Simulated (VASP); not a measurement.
Write the native input for VASP 6.6.1 that does the following.

```
Task                   : relaxation of the atoms
Functional             : LDA
Potentials or basis    : VASP PAW LDA potentials, release 64 (Au)
Cutoff                 : 520 eV
k mesh                 : 14 × 14 × 1
Occupations            : fermi-dirac, width 0.08 eV
Spin                   : no spin polarisation
Dipole correction      : yes
Further INCAR settings : ALGO = Normal; EDIFF = 1e-07; IBRION = 2; EDIFFG = -0.01; NSW = 32
```

The structure of Au lies in POSCAR:

```
Au
1.0
    2.8625268927      0.0000000000      0.0000000000
    0.0000000000      2.8625268927      0.0000000000
    0.0000000000      0.0000000000     18.0241000000
Au
2
Direct
    0.2500000000      0.2500000000      0.4454743263
    0.7500000000      0.7500000000      0.5545256737
```

The input as run:

INCAR

```
ALGO = Normal ; DIPOL = 0.5 0.5 0.500
EDIFF = 1E-7 ; EDIFFG = -0.01
ENCUT = 520 ; GGA = CA
IBRION = 2 ; IDIPOL = 3
ISIF = 2 ; ISMEAR = -1
LASPH = T ; LCHARG = F
LDIPOL = T ; LREAL = F
LWAVE = F ; NELM = 100
NSW = 32 ; PREC = Accurate
SIGMA = 0.08
```

KPOINTS

```
k-points
0
Gamma
  14 14 1
```

Potentials or basis: VASP PAW LDA potentials, release 64 (Au).

Launch:

```console
$ cat potpaw_LDA.64/Au/POTCAR > POTCAR
$ mpirun -np 1 vasp_std > vasp.out
```

It gave:

```yaml
Energy_gained_by_relaxing: 0.0 meV/atom
Ionic_steps: 3
Band_gap_on_the_k_mesh: zero (band 11 reaches 1.32 eV, above the bottom of band 12 at -3.88 eV)
```

Caveat: spin-orbit coupling is left out, which moves the levels of the heavy elements.

It took 2.1 min on 1 thread of AMD EPYC 7R13 Processor (Zen 3), on a shared host, peak memory 0.22 GiB.
